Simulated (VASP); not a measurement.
# Zn5O (P-6m2) in VASP: relaxation of cell and atoms with PBE

Aim: the relaxation of cell and atoms of Zn5O with PBE.

Everything below comes from runs of VASP 6.6.1. Logs are shortened: lines on timing, memory, paths and dates and some standing lists are left out, and cuts for length are marked.

**1. The cell of the first run**

The structure is hexagonal, space group P-6m2 (No. 187). Conventional cell: a = 2.985 Å, b = 2.985 Å, c = 14.226 Å, α = 90.00°, β = 90.00°, γ = 120.00°. Within 3.8 Å of Zn (site symmetry 3m) lie 3 O at 2.90 Å and 9 Zn at 2.95 to 2.99 Å. Zn (site symmetry 3m) has 12 Zn at 2.94 to 2.99 Å within 3.9 Å. Zn (site symmetry -6m2) has 12 Zn at 2.94 to 2.99 Å within 3.9 Å. Within 3.8 Å of O (site symmetry -6m2) lie 6 Zn at 2.90 Å and 6 O at 2.99 Å.

The cell was generated, and may not be a known phase.

**2. Relaxation of cell and atoms, PBE, collinear spin, ferromagnetic start**

Contents of INCAR:

```
  ALGO = Normal
  EDIFF = 1E-6
  EDIFFG = -0.04
  ENCUT = 600
  GGA = PE
  IBRION = 2
  ISIF = 3
  ISMEAR = 0
  ISPIN = 2
  LASPH = True
  LCHARG = False
  LORBIT = 11
  LREAL = False
  LWAVE = False
  MAGMOM = 0 0 0 0 0 1
  NELM = 150
  NSW = 90
  PREC = Accurate
  SIGMA = 0.1
```

Contents of KPOINTS:

```
k-points
0
Gamma
  6 6 2
```

Contents of POSCAR:

```
Zn5O
1.0
    2.9854725000      0.0000000000      0.0000000000
   -1.4927362500      2.5854950200      0.0000000000
    0.0000000000      0.0000000000     14.2257616900
Zn O
5 1
Direct
    0.0000000000      0.0000000000      0.8363369700
    0.6666666700      0.3333333300      0.6678038200
    0.0000000000      0.0000000000      0.5000000000
    0.6666666700      0.3333333300      0.3321961800
    0.0000000000      0.0000000000      0.1636630300
    0.6666666700      0.3333333300      0.0000000000
```

Potentials or basis: VASP PAW PBE potentials, release 64 (Zn, O).

The run is started by

```
$ cat potpaw_PBE.64/Zn/POTCAR potpaw_PBE.64/O/POTCAR > POTCAR
$ mpirun -np 1 vasp_std > vasp.out
```

OUTCAR:

```text
EDIFF = 1E-6
   EDIFFG = -0.04
   ENCUT = 600
   GGA = PE
   IBRION = 2
   ISIF = 3
   ISMEAR = 0
   ISPIN = 2
   LASPH = True
   LORBIT = 11
   LREAL = False
   NELM = 150
   NSW = 90
   PREC = Accurate

 ion  position               nearest neighbor table
   1  0.000  0.000  0.836-   2 2.95   2 2.95   2 2.95
   2  0.667  0.333  0.668-   3 2.94   3 2.94   3 2.94   1 2.95   1 2.95   1 2.95
   3  0.000  0.000  0.500-   2 2.94   4 2.94   2 2.94   4 2.94   2 2.94   4 2.94
   4  0.667  0.333  0.332-   3 2.94   3 2.94   3 2.94   5 2.95   5 2.95   5 2.95
   5  0.000  0.000  0.164-   4 2.95   4 2.95   4 2.95
   6  0.667  0.333  0.000-

  LATTYP: Found a hexagonal cell.
 ALAT       =     2.9854725000
 C/A-ratio  =     4.7649950519

  Lattice vectors:

 A1 = (   2.9854725000,   0.0000000000,   0.0000000000)
 A2 = (  -1.4927362500,   2.5854950200,   0.0000000000)
 A3 = (   0.0000000000,   0.0000000000,  14.2257616900)

Analysis of symmetry for initial positions (statically):
=====================================================================
 Subroutine PRICEL returns:
 Original cell was already a primitive cell.

 Routine SETGRP: Setting up the symmetry group for a
 hexagonal supercell.

 Subroutine GETGRP returns: Found 12 space group operations
 (whereof 12 operations were pure point group operations)
 out of a pool of 24 trial point group operations.

The static configuration has the point symmetry D_3h.

Analysis of symmetry for dynamics (positions and initial velocities):
=====================================================================
 Subroutine PRICEL returns:
 Original cell was already a primitive cell.

 Routine SETGRP: Setting up the symmetry group for a
 hexagonal supercell.

 Subroutine GETGRP returns: Found 12 space group operations
 (whereof 12 operations were pure point group operations)
 out of a pool of 24 trial point group operations.

The dynamic configuration has the point symmetry D_3h.

Analysis of structural, dynamic, and magnetic symmetry:
=====================================================================
 Subroutine PRICEL returns:
 Original cell was already a primitive cell.

 Routine SETGRP: Setting up the symmetry group for a
 hexagonal supercell.

 Subroutine GETGRP returns: Found 12 space group operations
 (whereof 12 operations were pure point group operations)
 out of a pool of 24 trial point group operations.

The overall configuration has the point symmetry D_3h.

 Subroutine INISYM returns: Found 12 space group operations
 (whereof 12 operations are pure point group operations),
 and found     1 'primitive' translations

----------------------------------------------------------------------------------------

                                     Primitive cell

  volume of cell :     109.8076

  direct lattice vectors                    reciprocal lattice vectors
     2.985472500  0.000000000  0.000000000     0.334955355  0.193386565  0.000000000
    -1.492736250  2.585495020  0.000000000     0.000000000  0.386773129  0.000000000
     0.000000000  0.000000000 14.225761690     0.000000000  0.000000000  0.070295006

  length of vectors
     2.985472500  2.985472494 14.225761690     0.386773129  0.386773129  0.070295006

  position of ions in fractional coordinates (direct lattice)
     0.000000000  0.000000000  0.836336970
     0.666666670  0.333333330  0.667803820
     0.000000000  0.000000000  0.500000000
     0.666666670  0.333333330  0.332196180
     0.000000000  0.000000000  0.163663030
     0.666666670  0.333333330  0.000000000

  ion indices of the primitive-cell ions
   primitive index   ion index
                 1           1
                 2           2
                 3           3
                 4           4
                 5           5
                 6           6

----------------------------------------------------------------------------------------

 KPOINTS: k-points

Automatic generation of k-mesh.
 Grid dimensions read from file:
 generate k-points for:    6    6    2

 Generating k-lattice:

  Cartesian coordinates                     Fractional coordinates (reciprocal lattice)
     0.055825892  0.032231094  0.000000000     0.166666667  0.000000000  0.000000000
     0.000000000  0.064462188  0.000000000     0.000000000  0.166666667  0.000000000
     0.000000000  0.000000000  0.035147503     0.000000000  0.000000000  0.500000000

  Length of vectors
     0.064462188  0.064462188  0.035147503

  Shift w.r.t. Gamma in fractional coordinates (k-lattice)
     0.000000000  0.000000000  0.000000000

 Subroutine IBZKPT returns following result:
 ===========================================

 Found     14 irreducible k-points:

 Following reciprocal coordinates:
            Coordinates               Weight
  0.000000  0.000000  0.000000      1.000000
  0.166667 -0.000000  0.000000      6.000000
  0.333333  0.000000  0.000000      6.000000
  0.500000  0.000000  0.000000      3.000000
  0.166667  0.166667  0.000000      6.000000
  0.333333  0.166667  0.000000     12.000000
  0.333333  0.333333  0.000000      2.000000
  0.000000  0.000000  0.500000      1.000000
  0.166667 -0.000000  0.500000      6.000000
  0.333333  0.000000  0.500000      6.000000
  0.500000  0.000000  0.500000      3.000000
  0.166667  0.166667  0.500000      6.000000
  0.333333  0.166667  0.500000     12.000000
  0.333333  0.333333  0.500000      2.000000
   k-points           NKPTS =     14   k-points in BZ     NKDIM =     14   number of bands    NBANDS=     40
   number of dos      NEDOS =    301   number of ions     NIONS =      6
   total plane-waves  NPLWV =  69120
   dimension x,y,z NGX =    24 NGY =   24 NGZ =  120
   dimension x,y,z NGXF=    48 NGYF=   48 NGZF=  240
   ions per type =               5   1
   NGX,Y,Z   is equivalent  to a cutoff of  13.36, 13.36, 14.02 a.u.
   NGXF,Y,Z  is equivalent  to a cutoff of  26.73, 26.73, 28.05 a.u.
 SYSTEM =  unknown system
   PREC   = accura    normal or accurate (medium, high low for compatibility)
   ISTART =      0    job   : 0-new  1-cont  2-samecut
   ICHARG =      2    charge: 1-file 2-atom 10-const
   ISPIN  =      2    spin polarized calculation?
   LNONCOLLINEAR =      F non collinear calculations
   LSORBIT =      F    spin-orbit coupling
   LASPH  =      T    aspherical Exc in radial PAW
   ENCUT  =  600.0 eV  44.10 Ry    6.64 a.u.   5.96  5.96 28.41*2*pi/ulx,y,z
   NELM   =    150;   NELMIN=  2; NELMDL= -5     # of ELM steps
   EDIFF  = 0.1E-05   stopping-criterion for ELM
   LREAL  =      F    real-space projection
   EDIFFG = -.4E-01   stopping-criterion for IOM
   NSW    =     90    number of steps for IOM
   IBRION =      2    ionic relax: 0-MD 1-quasi-New 2-CG
   NFREE  =      1    steps in history (QN), initial steepest desc. (CG)
   ISIF   =      3    stress and relaxation
   ISYM   =      2    0-nonsym 1-usesym 2-fastsym
   POTIM  = 0.5000    time-step for ionic-motion
   TEBEG  =    0.0;   TEEND  =   0.0 temperature during run
   PSTRESS=    0.0 pullay stress
   NELECT =      66.0000    total number of electrons
   NUPDOWN=      -1.0000    fix difference up-down
   EMIN   =  10.00;   EMAX   =-10.00  energy-range for DOS
   EFERMI =   0.00;   METHOD = LEGACY
   ISMEAR =     0;   SIGMA  =   0.10  broadening in eV -4-tet -1-fermi 0-gaus
   EFERMI_NEDOS =   21; number of points for ismear=-14 and -15
   IALGO  =     38    algorithm
   IMIX   =      4    mixing-type and parameters
     AMIX     =   0.40;   BMIX     =  1.00
     AMIX_MAG =   1.60;   BMIX_MAG =  1.00
  volume/ion in A,a.u.               =      18.30       123.50
  Fermi-wavevector in a.u.,A,eV,Ry     =   1.381588  2.610824 25.970620  1.908787
  Thomas-Fermi vector in A             =   2.506359
   LORBIT       =     11    0 simple, 1 ext, 2 COOP (PROOUT), +10 PAW based schemes
   GGA     = PE    functional components
   LHFCALC =     F    Hartree Fock is set to
   AEXX    =    0.0000 exact exchange contribution
   IVDW    =     0    specifies the selected vdW correction
   LEPSILON=     F    determine dielectric tensor
   LRPA    =     F    only Hartree local field effects (RPA)
 conjugate gradient relaxation of ions
 spin polarized calculation
 Gauss-broadening in eV      SIGMA  =   0.10
  energy-cutoff  :      600.00
  volume of cell :      109.81
 maximum number of plane-waves:      3702
 NGX is ok and might be reduce to    24

--------------------------------------- Ionic step        1  -------------------------------------------

 number of electron      65.9999956 magnetization       0.0049781

 Free energy of the ion-electron system (eV)
  ---------------------------------------------------
  ext. energy  EPLUGINS =         0.00000000
  ---------------------------------------------------
  free energy    TOTEN  =        -7.88846486 eV

  energy without entropy =       -7.84114035  energy(sigma->0) =       -7.86480260

------------------------ aborting loop because EDIFF is reached ----------------------------------------

  FORCE on cell =-STRESS in cart. coord.  units (eV):
  Direction    XX          YY          ZZ          XY          YZ          ZX
  --------------------------------------------------------------------------------------
  -------------------------------------------------------------------------------------
  Total       -6.2773867     -6.2773866     -9.8704713     -0.0000000     -0.0000000      0.0000000
  in kB      -91.5919178    -91.5919173   -144.0177968     -0.0000000     -0.0000000      0.0000000
  external PRESSURE =    -109.0672106 kB  Pullay stress =       0.0000000 kB
[... 101 lines left out ...]
  FREE ENERGIE OF THE ION-ELECTRON SYSTEM (eV)
  ---------------------------------------------------
  free  energy   TOTEN  =        -9.8850674481 eV

  energy  without entropy=       -9.8682352192  energy(sigma->0) =       -9.87665133

[... ionic steps 4 to 14 ...]

--------------------------------------- Ionic step       15  -------------------------------------------

 number of electron      65.9999958 magnetization       0.0000000

 number of electron      65.9999958 magnetization      -0.0000000

------------------------ aborting loop because EDIFF is reached ----------------------------------------

  FORCE on cell =-STRESS in cart. coord.  units (eV):
  Direction    XX          YY          ZZ          XY          YZ          ZX
  --------------------------------------------------------------------------------------
  -------------------------------------------------------------------------------------
  Total       -0.2454513     -0.2454513      0.3458688     -0.0000000      0.0000000     -0.0000000
  in kB       -4.6658444     -4.6658444      6.5747051     -0.0000000      0.0000000     -0.0000000
  external PRESSURE =      -0.9189945 kB  Pullay stress =       0.0000000 kB
[... 69 lines left out ...]
--------------------------------------- Ionic step       17  -------------------------------------------

 number of electron      65.9999950 magnetization      -0.0000000

 number of electron      65.9999950 magnetization       0.0000000

 Free energy of the ion-electron system (eV)
  ---------------------------------------------------
  ext. energy  EPLUGINS =         0.00000000
  ---------------------------------------------------
  free energy    TOTEN  =       -12.22284335 eV

  energy without entropy =      -12.21643889  energy(sigma->0) =      -12.21964112

 E-fermi :   2.9911     XC(G=0): -11.4862

 val. band max:        2.8922407102   @ k =   0.0000   0.0000   0.0000
 cond. band min:       3.0219701158   @ k =   0.5000   0.0000   0.5000
 fundamental gap:      0.1297294056
 Fermi energy:         2.9911220919

 spin component 1

 k-point     1 :       0.0000    0.0000    0.0000
  band No.  band energies     occupation
      1     -16.3648      1.00000
      2      -6.5417      1.00000
      3      -6.1881      1.00000
      4      -5.0354      1.00000
      5      -4.9906      1.00000
      6      -4.5895      1.00000
[... 591 lines left out ...]
     39       6.9565      0.00000
     40       7.0716      0.00000
 Fermi energy:         2.9911220919

 spin component 2

 k-point     1 :       0.0000    0.0000    0.0000
  band No.  band energies     occupation
      1     -16.3648      1.00000
      2      -6.5417      1.00000
      3      -6.1881      1.00000
      4      -5.0354      1.00000
      5      -4.9906      1.00000
      6      -4.5895      1.00000
[... 624 lines left out ...]
  FREE ENERGIE OF THE ION-ELECTRON SYSTEM (eV)
  ---------------------------------------------------
  free  energy   TOTEN  =       -12.2228433547 eV

  energy  without entropy=      -12.2164388879  energy(sigma->0) =      -12.21964112

 reached required accuracy - stopping structural energy minimisation

 total charge

# of ion       s       p       d       tot
------------------------------------------
    1        0.515   0.376   9.793  10.684
    2        0.604   0.407   9.724  10.734
    3        0.624   0.420   9.719  10.763
    4        0.604   0.407   9.724  10.734
    5        0.515   0.376   9.793  10.684
    6        1.578   3.368   0.000   4.947
--------------------------------------------------
tot          4.441   5.352  48.754  58.547

 magnetization (x)

# of ion       s       p       d       tot
------------------------------------------
    1       -0.000  -0.000  -0.000  -0.000
    2       -0.000  -0.000  -0.000  -0.000
    3       -0.000  -0.000   0.000  -0.000
    4       -0.000  -0.000  -0.000  -0.000
    5       -0.000  -0.000  -0.000  -0.000
    6        0.000   0.000   0.000   0.000
--------------------------------------------------
tot         -0.000   0.000  -0.000   0.000
```

It took 14 min on 1 thread of Intel Xeon 6975P-C (Granite Rapids), shared host; peak memory 0.38 GiB.

What came out:

- Free energy: -12.2228 eV
- Relaxed volume: 14.04 Å³/atom
- Relaxed cell: a = 2.980 Å, b = 2.980 Å, c = 10.953 Å, α = 90.00°, β = 90.00°, γ = 120.00°
- Space group after relaxing (to 0.1 Å): P-6m2 (No. 187)
- Energy gained by relaxing: 722.4 meV/atom
- Ionic steps: 17
- Pressure after relaxing: -0.3 GPa
- Largest force after relaxing: 0.029 eV/Å
- Band gap on the k mesh: zero (filled and empty bands overlap)
- Net moment: 0.00 μB per cell
- Valence electrons inside the program's atomic spheres: Zn 10.68, 10.73, 10.76 (each value once); O 4.95

Forces in eV/Å, atoms in the order of the input:
```
Zn   0.000  0.000  0.004
Zn   0.000  0.000  0.029
Zn   0.000  0.000  0.000
Zn   0.000  0.000 -0.029
Zn   0.000  0.000 -0.004
O    0.000  0.000  0.000
```

The path:
| step | energy change (eV) | largest force (eV/Å) | pressure (GPa) | volume (Å³) |
| --- | --- | --- | --- | --- |
| 1 | 0.0000 | 1.2407 | -10.91 | 109.81 |
| 2 | -1.4161 | 1.7398 | -7.32 | 91.15 |
| 3 | -1.9966 | 2.2631 | 7.93 | 75.23 |
| 4 | -2.7725 | 2.3620 | 18.54 | 70.09 |
| 5 | -2.8137 | 1.4142 | 27.95 | 67.46 |
| 6 | -3.3069 | 1.3562 | 24.67 | 69.51 |
| 7 | -3.4275 | 1.3428 | 22.94 | 71.22 |
| 8 | -4.0183 | 0.8287 | 11.38 | 76.03 |
| 9 | -4.2799 | 0.4462 | 2.12 | 81.64 |
| 10 | -4.2921 | 0.3736 | 0.37 | 83.06 |
| 11 | -4.2924 | 0.3806 | 0.04 | 83.34 |
| 12 | -4.3016 | 0.3319 | -0.02 | 83.47 |
| 13 | -4.3211 | 0.2498 | -0.10 | 83.86 |
| 14 | -4.3233 | 0.2985 | -0.01 | 84.64 |
| 15 | -4.3284 | 0.1662 | -0.09 | 84.28 |
| 16 | -4.3320 | 0.1090 | -0.18 | 84.27 |
| 17 | -4.3344 | 0.0287 | -0.28 | 84.25 |

Final structure:
```cif
data_structure
_symmetry_space_group_name_H-M 'P 1'
_symmetry_Int_Tables_number 1
_cell_length_a 2.9803
_cell_length_b 2.9803
_cell_length_c 10.9526
_cell_angle_alpha 90.000
_cell_angle_beta 90.000
_cell_angle_gamma 120.000
_cell_volume 84.25
loop_
_atom_site_label
_atom_site_type_symbol
_atom_site_fract_x
_atom_site_fract_y
_atom_site_fract_z
_atom_site_occupancy
Zn1 Zn 0.00000 0.00000 0.87547 1
Zn2 Zn 0.66667 0.33333 0.68451 1
Zn3 Zn 0.00000 0.00000 0.50000 1
Zn4 Zn 0.66667 0.33333 0.31549 1
Zn5 Zn 0.00000 0.00000 0.12453 1
O1 O 0.66667 0.33333 0.00000 1
```

Caveat: the k points lie up to 0.41 Å⁻¹ apart in the final cell, too coarse for converged energies and pressures of a metal; the volume moved by over 15 % at a fixed basis, so the end points are rough.

The gap in the log of VASP goes by the Fermi energy; the results here count the filled bands.